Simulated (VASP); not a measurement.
Si, 20 atoms in the cell. The cell holds a slab with vacuum, 20 atoms: a = 3.831 Å, b = 9.173 Å, c = 30.504 Å, α = 90.00°, β = 90.00°, γ = 90.00°. 

```yaml
Program: VASP 6.6.1
Task: single point
Functional: PBE
Potentials_or_basis: VASP PAW PBE potentials, release 64 (Si)
Cutoff: 520 eV
k_mesh: 15 × 7 × 1
Occupations: gaussian, width 0.1 eV
Spin: no spin polarisation
Dipole_correction: yes
Further_INCAR_settings: LREAL = Auto; ALGO = Fast; EDIFF = 1e-06; NBANDS = 56
```

Potentials or basis: VASP PAW PBE potentials, release 64 (Si).

Run with:

```sh
$ cat potpaw_PBE.64/Si/POTCAR > POTCAR
$ mpirun -np 1 vasp_std > vasp.out
```

Hardware: 1 thread of Oxide Virtual Turin-like Processor, with other jobs on the host.

Task: How long does it take, and how much memory?

Result: Wall time 2.2 h on 1 thread of Oxide Virtual Turin-like Processor, with other jobs on the host, peak memory 1.6 GiB. Counts: scf iterations 26, k points 32.
